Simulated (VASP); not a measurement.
# CoTeW (Pmmn) in VASP: further runs

CoTeW is run at these levels: PBE; tasks: single point.

Everything below comes from runs of VASP 6.6.1. Logs are shortened: lines on timing, memory, paths and dates and some standing lists are left out, and cuts for length are marked.

### Step 1. The cell of the first run

It takes space group Pmmn (No. 59, orthorhombic). The conventional cell has a = 5.055 Å, b = 5.247 Å, c = 8.849 Å, α = 90.00°, β = 90.00°, γ = 90.00°. W (site symmetry mm2) has 4 Co at 3.06 to 3.52 Å and 4 W at 3.75 Å and 1 Te at 4.10 Å within 4.1 Å. Within 4.5 Å of Te (site symmetry mm2) lie 4 Co at 3.42 to 3.64 Å and 4 Te at 3.65 Å and 1 W at 4.10 Å. Co (site symmetry mm2) has 4 W at 3.06 to 3.52 Å and 4 Te at 3.42 to 3.64 Å within 4.0 Å.

### Step 2. Single point, PBE

Contents of INCAR:

```
SYSTEM = CoTeW
  PREC = Accurate
  ENCUT = 600
  EDIFF = 1E-6
  ISMEAR = 0
  SIGMA = 0.0442
  LREAL = .False.
  LASPH = .True.
  NELM = 120
  ALGO = Normal
  ISIF = 2
  LWAVE = .False.
  LCHARG = .False.
  GGA = PE
  NBANDS = 38
  GGA_COMPAT = .False.
```

Contents of KPOINTS:

```
Automatic mesh
0
Gamma
  4 4 2
  0 0 0
```

Contents of POSCAR:

```
CoTeW
1.0
    5.2465680000      0.0000000000      0.0000000000
    0.0000000000      5.0552460000      0.0000000000
    0.0000000000      0.0000000000      8.8488810000
W Te Co
2 2 2
Direct
    0.0000000000      0.0000000000      0.5498000000
    0.5000000000      0.5000000000      0.4502000000
    0.0000000000      0.0000000000      0.0127000000
    0.5000000000      0.5000000000      0.9873000000
    0.0000000000      0.5000000000      0.2725000000
    0.5000000000      0.0000000000      0.7275000000
```

Potentials or basis: VASP PAW PBE potentials, release 64 (W_sv, Te, Co).

Started as:

```sh
> cat potpaw_PBE.64/W_sv/POTCAR potpaw_PBE.64/Te/POTCAR potpaw_PBE.64/Co/POTCAR > POTCAR
> mpirun -np 1 vasp_std > vasp.out
```

OUTCAR:

```text
SYSTEM = CoTeW
   PREC = Accurate
   ENCUT = 600
   EDIFF = 1E-6
   ISMEAR = 0
   LREAL = .False.
   LASPH = .True.
   NELM = 120
   ISIF = 2
   GGA = PE

 ion  position               nearest neighbor table
   1  0.000  0.000  0.550-   6 3.06   6 3.06
   2  0.500  0.500  0.450-   5 3.06   5 3.06
   3  0.000  0.000  0.013-   4 3.65   4 3.65   4 3.65   4 3.65
   4  0.500  0.500  0.987-   3 3.65   3 3.65   3 3.65   3 3.65
   5  0.000  0.500  0.273-   2 3.06   2 3.06
   6  0.500  0.000  0.727-   1 3.06   1 3.06

  LATTYP: Found a simple orthorhombic cell.
 ALAT       =     5.0552460000
 B/A-ratio  =     1.0378462294
 C/A-ratio  =     1.7504352904

  Lattice vectors:

 A1 = (   0.0000000000,  -5.0552460000,   0.0000000000)
 A2 = (   5.2465680000,   0.0000000000,   0.0000000000)
 A3 = (   0.0000000000,   0.0000000000,   8.8488810000)

Analysis of symmetry for initial positions (statically):
=====================================================================
 Subroutine PRICEL returns:
 Original cell was already a primitive cell.

 Routine SETGRP: Setting up the symmetry group for a
 simple orthorhombic supercell.

 Subroutine GETGRP returns: Found  8 space group operations
 (whereof  4 operations were pure point group operations)
 out of a pool of  8 trial point group operations.

The static configuration has the point symmetry C_2v.
 The point group associated with its full space group is D_2h.

Analysis of symmetry for dynamics (positions and initial velocities):
=====================================================================
 Subroutine PRICEL returns:
 Original cell was already a primitive cell.

 Routine SETGRP: Setting up the symmetry group for a
 simple orthorhombic supercell.

 Subroutine GETGRP returns: Found  8 space group operations
 (whereof  4 operations were pure point group operations)
 out of a pool of  8 trial point group operations.

The dynamic configuration has the point symmetry C_2v.
 The point group associated with its full space group is D_2h.

 Subroutine INISYM returns: Found  8 space group operations
 (whereof  4 operations are pure point group operations),
 and found     1 'primitive' translations

----------------------------------------------------------------------------------------

                                     Primitive cell
[... 85 lines left out ...]
   ICHARG =      2    charge: 1-file 2-atom 10-const
   ISPIN  =      1    spin polarized calculation?
   LNONCOLLINEAR =      F non collinear calculations
   LSORBIT =      F    spin-orbit coupling
   LASPH  =      T    aspherical Exc in radial PAW
   ENCUT  =  600.0 eV  44.10 Ry    6.64 a.u.  10.48 10.10 17.67*2*pi/ulx,y,z
   NELM   =    120;   NELMIN=  2; NELMDL= -5     # of ELM steps
   EDIFF  = 0.1E-05   stopping-criterion for ELM
   LREAL  =      F    real-space projection
[... 7 lines left out ...]
   TEBEG  =    0.0;   TEEND  =   0.0 temperature during run
   PSTRESS=    0.0 pullay stress
   NELECT =      58.0000    total number of electrons
   NUPDOWN=      -1.0000    fix difference up-down
   EMIN   =  10.00;   EMAX   =-10.00  energy-range for DOS
   EFERMI =   0.00;   METHOD = LEGACY
   ISMEAR =     0;   SIGMA  =   0.04  broadening in eV -4-tet -1-fermi 0-gaus
   EFERMI_NEDOS =   21; number of points for ismear=-14 and -15
   IALGO  =     38    algorithm
   IMIX   =      4    mixing-type and parameters
     AMIX     =   0.40;   BMIX     =  1.00
     AMIX_MAG =   1.60;   BMIX_MAG =  1.00
  volume/ion in A,a.u.               =      39.12       263.97
  Fermi-wavevector in a.u.,A,eV,Ry     =   1.027343  1.941397 14.360049  1.055434
  Thomas-Fermi vector in A             =   2.161283
   LORBIT       =      0    0 simple, 1 ext, 2 COOP (PROOUT), +10 PAW based schemes
   GGA     = PE    functional components
   LHFCALC =     F    Hartree Fock is set to
   AEXX    =    0.0000 exact exchange contribution
   IVDW    =     0    specifies the selected vdW correction
   LEPSILON=     F    determine dielectric tensor
   LRPA    =     F    only Hartree local field effects (RPA)
 non-spin polarized calculation
 Gauss-broadening in eV      SIGMA  =   0.04
  energy-cutoff  :      600.00
  volume of cell :      234.70
 maximum number of plane-waves:      7870
 NGX is ok and might be reduce to    42
   NGX = 21   NGY = 21   NGZ = 35

 number of electron      57.9999990 magnetization

 Free energy of the ion-electron system (eV)
  ---------------------------------------------------
  ext. energy  EPLUGINS =         0.00000000
  ---------------------------------------------------
  free energy    TOTEN  =       -27.36584593 eV

  energy without entropy =      -27.34879642  energy(sigma->0) =      -27.35732117

 E-fermi :   1.9829     XC(G=0):  -8.2550

 val. band max:        1.9781916976   @ k =   0.2500   0.0000   0.5000
 cond. band min:       1.9924036108   @ k =   0.0000   0.2500   0.5000
 fundamental gap:      0.0142119133
 Fermi energy:         1.9829225921

 k-point     1 :       0.0000    0.0000    0.0000
  band No.  band energies     occupation
      1     -72.9126      2.00000
      2     -72.9116      2.00000
      3     -36.9977      2.00000
      4     -36.9968      2.00000
      5     -36.9927      2.00000
      6     -36.9720      2.00000
[... 727 lines left out ...]
     37       3.2687      0.00000
     38       3.2687      0.00000

------------------------ aborting loop because EDIFF is reached ----------------------------------------

  FORCE on cell =-STRESS in cart. coord.  units (eV):
  Direction    XX          YY          ZZ          XY          YZ          ZX
  --------------------------------------------------------------------------------------
  -------------------------------------------------------------------------------------
  Total      -31.9606267    -22.2342623    -24.7434356      0.0000000      0.0000000      0.0000000
  in kB     -218.1825004   -151.7844746   -168.9136042      0.0000000      0.0000000      0.0000000
  external PRESSURE =    -179.6268597 kB  Pullay stress =       0.0000000 kB

 VOLUME and BASIS-vectors are now :
 -----------------------------------------------------------------------------
  energy-cutoff  :      600.00
  volume of cell :      234.70
      direct lattice vectors                 reciprocal lattice vectors
     5.246568000  0.000000000  0.000000000     0.190600789  0.000000000  0.000000000
     0.000000000  5.055246000  0.000000000     0.000000000  0.197814310  0.000000000
     0.000000000  0.000000000  8.848881000     0.000000000  0.000000000  0.113008639

 POSITION                                       TOTAL-FORCE (eV/Angst)
 -----------------------------------------------------------------------------------
      0.00000      0.00000      4.86511         0.000000      0.000000     -0.489005
      2.62328      2.52762      3.98377         0.000000      0.000000      0.489005
      0.00000      0.00000      0.11238         0.000000      0.000000     -0.083822
      2.62328      2.52762      8.73650         0.000000      0.000000      0.083822
      0.00000      2.52762      2.41132         0.000000      0.000000      1.540074
      2.62328      0.00000      6.43756         0.000000      0.000000     -1.540074
 -----------------------------------------------------------------------------------
    total drift:                                0.000000     -0.000000     -0.000000

  FREE ENERGIE OF THE ION-ELECTRON SYSTEM (eV)
  ---------------------------------------------------
  free  energy   TOTEN  =       -27.3658459293 eV

  energy  without entropy=      -27.3487964205  energy(sigma->0) =      -27.35732117
```

OSZICAR:

```text
N       E                     dE             d eps       ncg     rms          rms(c)
DAV:   1     0.506416741596E+03    0.50642E+03   -0.29645E+04  1544   0.154E+03
DAV:   2     0.548152174975E+01   -0.50094E+03   -0.48783E+03  1422   0.387E+02
DAV:   3    -0.289111216748E+02   -0.34393E+02   -0.31834E+02  1724   0.106E+02
DAV:   4    -0.316586519413E+02   -0.27475E+01   -0.26057E+01  2148   0.231E+01
DAV:   5    -0.318024963152E+02   -0.14384E+00   -0.14063E+00  2096   0.455E+00    0.148E+01
DAV:   6    -0.380819236494E+02   -0.62794E+01   -0.83966E+01  2238   0.604E+01    0.274E+01
DAV:   7    -0.374203716824E+02    0.66155E+00   -0.40957E+01  2002   0.612E+01    0.545E+01
DAV:   8    -0.278840760664E+02    0.95363E+01   -0.56520E+01  2116   0.259E+01    0.100E+01
DAV:   9    -0.273901110202E+02    0.49397E+00   -0.15905E+00  2050   0.759E+00    0.256E+00
DAV:  10    -0.273620839825E+02    0.28027E-01   -0.29699E-01  1782   0.200E+00    0.154E+00
DAV:  11    -0.273658834088E+02   -0.37994E-02   -0.25372E-02  1870   0.113E+00    0.105E+00
DAV:  12    -0.273659094892E+02   -0.26080E-04   -0.91915E-03  2230   0.584E-01    0.158E-01
DAV:  13    -0.273658183934E+02    0.91096E-04   -0.82639E-04  1906   0.165E-01    0.630E-02
DAV:  14    -0.273658638383E+02   -0.45445E-04   -0.11656E-04  2008   0.564E-02    0.898E-02
DAV:  15    -0.273658406971E+02    0.23141E-04   -0.97500E-05  2042   0.495E-02    0.116E-02
DAV:  16    -0.273658444309E+02   -0.37339E-05   -0.18474E-05  1532   0.194E-02    0.750E-03
DAV:  17    -0.273658460140E+02   -0.15831E-05   -0.25089E-06  1234   0.792E-03    0.618E-03
DAV:  18    -0.273658459293E+02    0.84750E-07   -0.48009E-07   774   0.387E-03
   1 F= -.27365846E+02 E0= -.27357321E+02  d E =-.170495E-01
```

Wall time 5.2 min (1 thread of Intel Xeon Platinum 8259CL at 2.50GHz (Skylake/Cascade Lake), shared host); peak memory 0.46 GiB.

Results:

```yaml
Free_energy: -27.3658 eV
Pressure: -18.0 GPa
Largest_force: 1.540 eV/Å
Band_gap_on_the_k_mesh: zero (bands 29 and 30 overlap by 0.54 eV)
```

Forces in eV/Å, atoms in the order of the input:
```
W    0.000  0.000 -0.489
W    0.000  0.000  0.489
Te   0.000  0.000 -0.084
Te   0.000  0.000  0.084
Co   0.000  0.000  1.540
Co   0.000  0.000 -1.540
```

Levels at points of the mesh, in eV from the Fermi level:
```tsv
k point	band 26	band 27	band 28	band 29	band 30	band 31	band 32	band 33
(0.00, 0.00, 0.00)	-0.15	-0.14	-0.11	-0.03	0.13	0.13	0.20	0.32
(0.50, 0.00, 0.00)	-0.58	-0.58	-0.58	-0.13	-0.13	0.13	0.13	0.51
(0.00, 0.50, 0.00)	-0.67	-0.45	-0.45	-0.02	-0.02	0.14	0.14	0.30
(0.50, 0.50, 0.00)	-0.37	-0.23	-0.23	-0.07	-0.07	0.40	0.40	0.51
(0.00, 0.00, 0.50)	-0.11	0.04	0.10	0.12	0.17	0.21	0.23	0.37
(0.50, 0.00, 0.50)	-0.56	-0.31	-0.31	-0.04	-0.04	0.16	0.16	0.30
(0.00, 0.50, 0.50)	-0.59	-0.44	-0.44	-0.09	-0.09	0.19	0.19	0.37
(0.50, 0.50, 0.50)	-0.37	-0.14	-0.14	0.41	0.41	0.46	0.46	0.57
```

Caveat: the cell stands under tension; spin-orbit coupling is left out, which moves the levels of the heavy elements; the run has no spin polarisation; forces of over 1 eV/Å act on the atoms, so gaps and moduli don't describe the material at rest. Spin polarisation is off, so any magnetic state and its effect on volume and gap are missing.

(Continued in part 2 of 2.)
